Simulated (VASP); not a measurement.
HfN: relaxation of cell and atoms with LDA

The system is HfN.

```
CELL_PARAMETERS angstrom
0.00000 2.23437 2.23437
2.23437 0.00000 2.23437
2.23437 2.23437 0.00000
ATOMIC_POSITIONS crystal
Hf 0.00000 0.00000 0.00000
N 0.50000 0.50000 0.50000
```

* Program: VASP 6.6.1
* Task: relaxation of cell and atoms
* Functional: LDA
* Potentials or basis: VASP PAW LDA potentials, release 64 (Hf_pv, N)
* Cutoff: 600 eV
* k mesh: 16 × 16 × 16
* Occupations: fermi-dirac, width 0.15 eV
* Spin: no spin polarisation
* Target pressure: 4 GPa
* Dipole correction: no
* Further INCAR settings: ALGO = Normal; EDIFF = 1e-07; IBRION = 2; EDIFFG = -0.001; NSW = 80; ISIF = 3

| Quantity | Value |
| --- | --- |
| Relaxed volume | 10.97 Å³/atom |
| Relaxed cell | a = 3.142 Å, b = 3.142 Å, c = 3.142 Å, α = 60.00°, β = 60.00°, γ = 60.00° |
| Space group after relaxing (to 0.1 Å) | Fm-3m (No. 225) |
| Energy change on relaxing (the run minimises the enthalpy) | +1.5 meV/atom |
| Ionic steps | 6 |
| Pressure after relaxing | 4.0 GPa |
| Band gap on the k mesh | zero (an odd number of electrons rules out a gap without spin polarisation) |

Step by step:
```csv
step,energy change (eV),largest force (eV/Å),pressure (GPa),volume (Å³)
1,0.0000,0.0000,-1.27,22.31
2,0.0536,0.0000,16.88,21.15
3,0.0030,0.0000,3.93,21.94
4,0.0032,0.0000,4.04,21.94
5,0.0030,0.0000,3.94,21.94
6,0.0031,0.0000,4.00,21.94
```

Final structure:
```
Hf N
1.0
     0.00000    2.22188    2.22188
     2.22188    0.00000    2.22188
     2.22188    2.22188    0.00000
Hf N
1 1
Direct
  0.00000 0.00000 0.00000
  0.50000 0.50000 0.50000
```

Levels at points of the mesh, in eV from the Fermi level:
| k point | band 4 | band 5 | band 6 | band 7 | band 8 | band 9 | band 10 | band 11 |
| --- | --- | --- | --- | --- | --- | --- | --- | --- |
| (0.00, 0.00, 0.00) | -17.52 | -3.00 | -3.00 | -3.00 | -0.42 | -0.42 | -0.42 | 2.03 |
| (0.50, 0.00, 0.00) | -14.41 | -9.13 | -6.41 | -6.41 | 3.51 | 3.93 | 3.93 | 4.83 |
| (0.50, 0.50, 0.00) | -16.40 | -5.26 | -4.05 | -3.62 | -3.62 | 4.32 | 5.89 | 5.89 |

Wall time 3 min on 1 thread of Intel(R) Xeon(R) Processor (Emerald Rapids), with other jobs on the host, peak memory 0.19 GiB.

Caveat: the cell is relaxed towards a set pressure, so the run minimises the enthalpy, not the energy; spin-orbit coupling is left out, which moves the levels of the heavy elements; an odd number of electrons without spin polarisation forces a metal; a magnetic or distorted state may lie lower. Zero-point motion and thermal expansion aren't in these numbers.
